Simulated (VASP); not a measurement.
# CoSi2 in VASP: single point with PBE+D3(BJ)

Aim: the single point of CoSi2 with PBE+D3(BJ).

All numbers are computed with VASP 6.6.1; they aren't measurements. Logs are shortened: lines on timing, memory, paths and dates and some standing lists are left out, and cuts for length are marked.

### 1 The cell of the first run

The cell holds a slab with vacuum, 6 atoms: a = 3.617 Å, b = 3.617 Å, c = 27.529 Å, α = 90.00°, β = 90.00°, γ = 120.00°.

### 2 Single point, PBE+D3(BJ)

File INCAR:

```
SYSTEM = CoSi2
PREC = Accurate ; ENCUT = 520
EDIFF = 1E-6 ; ISMEAR = 1
SIGMA = 0.1 ; LREAL = .FALSE.
LASPH = .TRUE. ; NELM = 120
ALGO = Normal ; ISIF = 2
LWAVE = .FALSE. ; LCHARG = .FALSE.
LDIPOL = .TRUE. ; IDIPOL = 3
DIPOL = 0.5 0.5 0.698 ; GGA = PE
IVDW = 12 ; NBANDS = 26
GGA_COMPAT = .FALSE. ; NELMDL = -8
```

File KPOINTS:

```
Automatic mesh
0
G
  12 12 1
  0 0 0
```

File POSCAR:

```
CoSi2
1.0
    3.6174699773      0.0000000000      0.0000000000
   -1.8087349886      3.1328208978      0.0000000000
    0.0000000000      0.0000000000     27.5292763033
Si Co
4 2
Direct
    0.0000000000      0.0000000000      0.5961987307
    0.3333333333      0.6666666667      0.6744181435
    0.6666666667      0.3333333333      0.7265263687
    0.0000000000      0.0000000000      0.7884063323
    0.6666666667      0.3333333333      0.6419125225
    0.3333333333      0.6666666667      0.7598890661
```

Potentials or basis: VASP PAW PBE potentials, release 64 (Si, Co).

Launch:

```console
cat potpaw_PBE.64/Si/POTCAR potpaw_PBE.64/Co/POTCAR > POTCAR
mpirun -np 1 vasp_std > vasp.out
```

OUTCAR:

```text
SYSTEM = CoSi2
   PREC = Accurate
   ENCUT = 520
   EDIFF = 1E-6
   ISMEAR = 1
   LREAL = .FALSE.
   LASPH = .TRUE.
   NELM = 120
   ISIF = 2
   GGA = PE
   IVDW = 12
   NELMDL = -8
 IVDW          = 12

 ion  position               nearest neighbor table
   1  0.000  0.000  0.596-   5 2.44   5 2.44   5 2.44   2 3.00   2 3.00   2 3.00
   2  0.333  0.667  0.674-   5 2.27   5 2.27   5 2.27   6 2.35   3 2.53   3 2.53   3 2.53   1 3.00
                             1 3.00   1 3.00
   3  0.667  0.333  0.727-   6 2.28   6 2.28   6 2.28   5 2.33   2 2.53   2 2.53   2 2.53   4 2.70
                             4 2.70   4 2.70
   4  0.000  0.000  0.788-   6 2.23   6 2.23   6 2.23   3 2.70   3 2.70   3 2.70
   5  0.667  0.333  0.642-   2 2.27   2 2.27   2 2.27   3 2.33   1 2.44   1 2.44   1 2.44
   6  0.333  0.667  0.760-   4 2.23   4 2.23   4 2.23   3 2.28   3 2.28   3 2.28   2 2.35

  LATTYP: Found a hexagonal cell.
 ALAT       =     3.6174699773
 C/A-ratio  =     7.6100911621

  Lattice vectors:

 A1 = (   3.6174699773,   0.0000000000,   0.0000000000)
 A2 = (  -1.8087349886,   3.1328208978,   0.0000000000)
 A3 = (   0.0000000000,   0.0000000000,  27.5292763033)

Analysis of symmetry for initial positions (statically):
=====================================================================
 Subroutine PRICEL returns:
 Original cell was already a primitive cell.

 Routine SETGRP: Setting up the symmetry group for a
 hexagonal supercell.

 Subroutine GETGRP returns: Found  6 space group operations
 (whereof  6 operations were pure point group operations)
 out of a pool of 24 trial point group operations.

The static configuration has the point symmetry C_3v.

Analysis of symmetry for dynamics (positions and initial velocities):
=====================================================================
 Subroutine PRICEL returns:
 Original cell was already a primitive cell.

 Routine SETGRP: Setting up the symmetry group for a
 hexagonal supercell.

 Subroutine GETGRP returns: Found  6 space group operations
 (whereof  6 operations were pure point group operations)
 out of a pool of 24 trial point group operations.

The dynamic configuration has the point symmetry C_3v.

 Subroutine INISYM returns: Found  6 space group operations
 (whereof  6 operations are pure point group operations),
 and found     1 'primitive' translations

----------------------------------------------------------------------------------------

                                     Primitive cell

  volume of cell :     311.9861

  direct lattice vectors                    reciprocal lattice vectors
     3.617469977  0.000000000  0.000000000     0.276436296  0.159600570  0.000000000
    -1.808734989  3.132820898  0.000000000     0.000000000  0.319201139  0.000000000
     0.000000000  0.000000000 27.529276303     0.000000000  0.000000000  0.036324965

  length of vectors
     3.617469977  3.617469977 27.529276303     0.319201139  0.319201139  0.036324965

  position of ions in fractional coordinates (direct lattice)
     0.000000000  0.000000000  0.596198731
     0.333333333  0.666666667  0.674418143
     0.666666667  0.333333333  0.726526369
     0.000000000  0.000000000  0.788406332
     0.666666667  0.333333333  0.641912523
     0.333333333  0.666666667  0.759889066

  ion indices of the primitive-cell ions
   primitive index   ion index
                 1           1
                 2           2
                 3           3
                 4           4
                 5           5
                 6           6

----------------------------------------------------------------------------------------

 KPOINTS: Automatic mesh

Automatic generation of k-mesh.
 Grid dimensions read from file:
 generate k-points for:   12   12    1

 Generating k-lattice:

  Cartesian coordinates                     Fractional coordinates (reciprocal lattice)
     0.023036358  0.013300047  0.000000000     0.083333333  0.000000000  0.000000000
     0.000000000  0.026600095  0.000000000     0.000000000  0.083333333  0.000000000
     0.000000000  0.000000000  0.036324965     0.000000000  0.000000000  1.000000000

  Length of vectors
     0.026600095  0.026600095  0.036324965

  Shift w.r.t. Gamma in fractional coordinates (k-lattice)
     0.000000000  0.000000000  0.000000000

 Subroutine IBZKPT returns following result:
 ===========================================

 Found     19 irreducible k-points:

 Following reciprocal coordinates:
            Coordinates               Weight
  0.000000  0.000000  0.000000      1.000000
  0.083333  0.000000  0.000000      6.000000
  0.166667  0.000000  0.000000      6.000000
  0.250000  0.000000  0.000000      6.000000
  0.333333 -0.000000  0.000000      6.000000
  0.416667  0.000000  0.000000      6.000000
[... 11 lines left out ...]
  0.333333  0.250000  0.000000     12.000000
  0.333333  0.333333  0.000000      2.000000
   k-points           NKPTS =     19   k-points in BZ     NKDIM =     19   number of bands    NBANDS=     26
   number of dos      NEDOS =    301   number of ions     NIONS =      6
   total plane-waves  NPLWV = 164640
   dimension x,y,z NGX =    28 NGY =   28 NGZ =  210
   dimension x,y,z NGXF=    56 NGYF=   56 NGZF=  420
   ions per type =               4   2
   NGX,Y,Z   is equivalent  to a cutoff of  12.87, 12.87, 12.68 a.u.
   NGXF,Y,Z  is equivalent  to a cutoff of  25.74, 25.74, 25.36 a.u.
 SYSTEM =  CoSi2
   PREC   = accura    normal or accurate (medium, high low for compatibility)
   ISTART =      0    job   : 0-new  1-cont  2-samecut
   ICHARG =      2    charge: 1-file 2-atom 10-const
   ISPIN  =      1    spin polarized calculation?
   LNONCOLLINEAR =      F non collinear calculations
   LSORBIT =      F    spin-orbit coupling
   LASPH  =      T    aspherical Exc in radial PAW
   ENCUT  =  520.0 eV  38.22 Ry    6.18 a.u.   6.73  6.73 51.19*2*pi/ulx,y,z
   NELM   =    120;   NELMIN=  2; NELMDL= -8     # of ELM steps
   EDIFF  = 0.1E-05   stopping-criterion for ELM
   LREAL  =      F    real-space projection
   EDIFFG = 0.1E-04   stopping-criterion for IOM
   NSW    =      0    number of steps for IOM
   IBRION =     -1    ionic relax: 0-MD 1-quasi-New 2-CG
   NFREE  =      0    steps in history (QN), initial steepest desc. (CG)
   ISIF   =      2    stress and relaxation
   ISYM   =      2    0-nonsym 1-usesym 2-fastsym
   POTIM  = 0.5000    time-step for ionic-motion
   TEBEG  =    0.0;   TEEND  =   0.0 temperature during run
   PSTRESS=    0.0 pullay stress
   NELECT =      34.0000    total number of electrons
   NUPDOWN=      -1.0000    fix difference up-down
   EMIN   =  10.00;   EMAX   =-10.00  energy-range for DOS
   EFERMI =   0.00;   METHOD = LEGACY
   ISMEAR =     1;   SIGMA  =   0.10  broadening in eV -4-tet -1-fermi 0-gaus
   EFERMI_NEDOS =   21; number of points for ismear=-14 and -15
   IALGO  =     38    algorithm
   IMIX   =      4    mixing-type and parameters
     AMIX     =   0.40;   BMIX     =  1.00
     AMIX_MAG =   1.60;   BMIX_MAG =  1.00
  volume/ion in A,a.u.               =      52.00       350.90
  Fermi-wavevector in a.u.,A,eV,Ry     =   0.781969  1.477707  8.319623  0.611475
  Thomas-Fermi vector in A             =   1.885596
   LORBIT       =      0    0 simple, 1 ext, 2 COOP (PROOUT), +10 PAW based schemes
   GGA     = PE    functional components
   LHFCALC =     F    Hartree Fock is set to
   AEXX    =    0.0000 exact exchange contribution
   IVDW    =    12    specifies the selected vdW correction
   LEPSILON=     F    determine dielectric tensor
   LRPA    =     F    only Hartree local field effects (RPA)
 non-spin polarized calculation
 Methfessel and Paxton  Order N= 1 SIGMA  =   0.10
  energy-cutoff  :      520.00
  volume of cell :      311.99
 maximum number of plane-waves:      8455
 NGX is ok and might be reduce to    28
   NGX = 13   NGY = 13   NGZ =103

 dipolmoment           0.000000      0.000000     -0.058174 electrons x Angstroem

 number of electron      34.0000007 magnetization

 dipolmoment           0.000000      0.000000      0.025063 electrons x Angstroem

 Free energy of the ion-electron system (eV)
  ---------------------------------------------------
  ext. energy  EPLUGINS =         0.00000000
  ---------------------------------------------------
  free energy    TOTEN  =       -35.50262309 eV

  energy without entropy =      -35.49254497  energy(sigma->0) =      -35.49926372

 E-fermi :  -0.7653     XC(G=0):  -3.6240

 val. band max:       -0.7682885425   @ k =   0.4167   0.1667   0.0000
 cond. band min:      -0.7651328400   @ k =   0.3333   0.2500   0.0000
 fundamental gap:      0.0031557024
 Fermi energy:        -0.7653222212

 k-point     1 :       0.0000    0.0000    0.0000
  band No.  band energies     occupation
      1     -13.5155      2.00000
      2     -11.1368      2.00000
      3      -8.8821      2.00000
      4      -5.5669      2.00000
      5      -4.5838      2.00000
      6      -4.5838      2.00000
[... 18 lines left out ...]
     25       3.5286      0.00000
     26       4.0381      0.00000

 k-point     2 :       0.0833    0.0000    0.0000
  band No.  band energies     occupation
      1     -13.4151      2.00000
      2     -11.0359      2.00000
      3      -8.8104      2.00000
      4      -5.6135      2.00000
      5      -4.6675      2.00000
      6      -4.5591      2.00000
[... 18 lines left out ...]
     25       3.8225      0.00000
     26       3.8713      0.00000

 k-point     3 :       0.1667    0.0000    0.0000
  band No.  band energies     occupation
      1     -13.1162      2.00000
      2     -10.7367      2.00000
      3      -8.6043      2.00000
      4      -5.8915      2.00000
      5      -4.7985      2.00000
      6      -4.4990      2.00000
[... 427 lines left out ...]
 k-point    18 :       0.3333    0.2500    0.0000
  band No.  band energies     occupation
      1     -10.1510      2.00000
      2      -9.0610      2.00000
      3      -8.2755      2.00000
      4      -7.7205      2.00000
      5      -6.0899      2.00000
      6      -5.6780      2.00000
[... 18 lines left out ...]
     25       5.1936      0.00000
     26       5.7168      0.00000

 k-point    19 :       0.3333    0.3333    0.0000
  band No.  band energies     occupation
      1      -9.5417      2.00000
      2      -9.3356      2.00000
      3      -8.5227      2.00000
      4      -7.6044      2.00000
      5      -5.7437      2.00000
      6      -5.7379      2.00000
[... 18 lines left out ...]
     25       4.8621      0.00000
     26       6.3233      0.00000

------------------------ aborting loop because EDIFF is reached ----------------------------------------

 vacuum level on the upper side and lower side of the slab       (xc-potential included)         0.187        -0.204

 Edisp (eV)   -1.86251

 E8    (eV) :    -0.8221

  FORCE on cell =-STRESS in cart. coord.  units (eV):
  Direction    XX          YY          ZZ          XY          YZ          ZX
  --------------------------------------------------------------------------------------
  -------------------------------------------------------------------------------------
  Total       1.03975     1.03975    -3.20630     0.00000    -0.00000     0.00000
  in kB       5.33955     5.33955   -16.46566     0.00000    -0.00000     0.00000
  external pressure =       -1.93 kB  Pullay stress =        0.00 kB

 VOLUME and BASIS-vectors are now :
 -----------------------------------------------------------------------------
  energy-cutoff  :      520.00
  volume of cell :      311.99
      direct lattice vectors                 reciprocal lattice vectors
     3.617469977  0.000000000  0.000000000     0.276436296  0.159600570  0.000000000
    -1.808734989  3.132820898  0.000000000     0.000000000  0.319201139  0.000000000
     0.000000000  0.000000000 27.529276303     0.000000000  0.000000000  0.036324965

 POSITION                                       TOTAL-FORCE (eV/Angst)
 -----------------------------------------------------------------------------------
      0.00000      0.00000     16.41292         0.000000      0.000000      1.454676
     -0.00000      2.08855     18.56624        -0.000000     -0.000000      0.112521
      1.80873      1.04427     20.00075         0.000000     -0.000000      0.034231
      0.00000      0.00000     21.70426         0.000000     -0.000000     -0.245830
      1.80873      1.04427     17.67139        -0.000000      0.000000     -1.184876
     -0.00000      2.08855     20.91920        -0.000000     -0.000000     -0.170722
 -----------------------------------------------------------------------------------
    total drift:                                0.000000     -0.000000     -0.000128

  FREE ENERGIE OF THE ION-ELECTRON SYSTEM (eV)
  ---------------------------------------------------
  free  energy   TOTEN  =       -37.3651322490 eV

  energy  without entropy=      -37.3550541256  energy(sigma->0) =      -37.36177287

 vacuum level on the upper side and lower side of the slab         3.756         3.378
```

Wall time 11 min (1 thread of Intel Xeon 8259CL, shared host); peak memory 0.49 GiB.

Results:

* Free energy: -37.3651 eV
* Largest force: 1.455 eV/Å
* Band gap on the k mesh: zero (bands 17 and 18 overlap by 1.75 eV)
* Dispersion energy per atom: -0.310 eV

Forces in eV/Å, atoms in the order of the input:
```
Si   0.000  0.000  1.455
Si   0.000  0.000  0.113
Si   0.000  0.000  0.034
Si   0.000  0.000 -0.246
Co   0.000  0.000 -1.185
Co   0.000  0.000 -0.171
```

Spin polarisation is off, so any magnetic state and its effect on volume and gap are missing.
